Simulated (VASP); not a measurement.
A run of VASP 6.6.1 is set up as follows.

The input INCAR:

```
SYSTEM = MgSn2O3
  PREC = Accurate
  ENCUT = 520
  EDIFF = 1E-6
  ISMEAR = 0
  SIGMA = 0.1
  LREAL = .False.
  LASPH = .True.
  NELM = 100
  ALGO = Normal
  ISIF = 2
  LWAVE = .False.
  LCHARG = .False.
  GGA = PE
  NBANDS = 33
```

KPOINTS

```
Automatic mesh
0
Gamma
  12 12 10
  0 0 0
```

POSCAR

```
MgSn2O3
1.0
    6.1634240159      0.0000000034      0.0000000000
   -3.0817120109      5.3376817703      0.0000000000
    0.0000000000      0.0000000000      3.0719663537
Mg Sn O
1 2 3
Direct
    0.0000000000      0.0000000000      0.0000000000
    0.3333333333      0.6666666667      0.0000000000
    0.6666666667      0.3333333333      0.0000000000
    0.5000000000      0.0000000000      0.5000000000
    0.0000000000      0.5000000000      0.5000000000
    0.5000000000      0.5000000000      0.5000000000
```

Potentials or basis: VASP PAW PBE potentials, release 64 (Mg, Sn_d, O).

Command:

```console
$ cat potpaw_PBE.64/Mg/POTCAR potpaw_PBE.64/Sn_d/POTCAR potpaw_PBE.64/O/POTCAR > POTCAR
$ mpirun -np 1 vasp_std > vasp.out
```

Task: Predict the band gap on the k mesh.

Result: Zero (bands 24 and 25 overlap by 1.81 eV).

Task: Estimate the pressure.

Result: 0.1 GPa.

Caveat: spin-orbit coupling is left out, which moves the levels of the heavy elements.

The PBE single point behind this (6 atoms in its input) took 2.6 min of wall time on one MPI rank of Intel Xeon 6975P-C (Granite Rapids). The host was shared with other jobs.
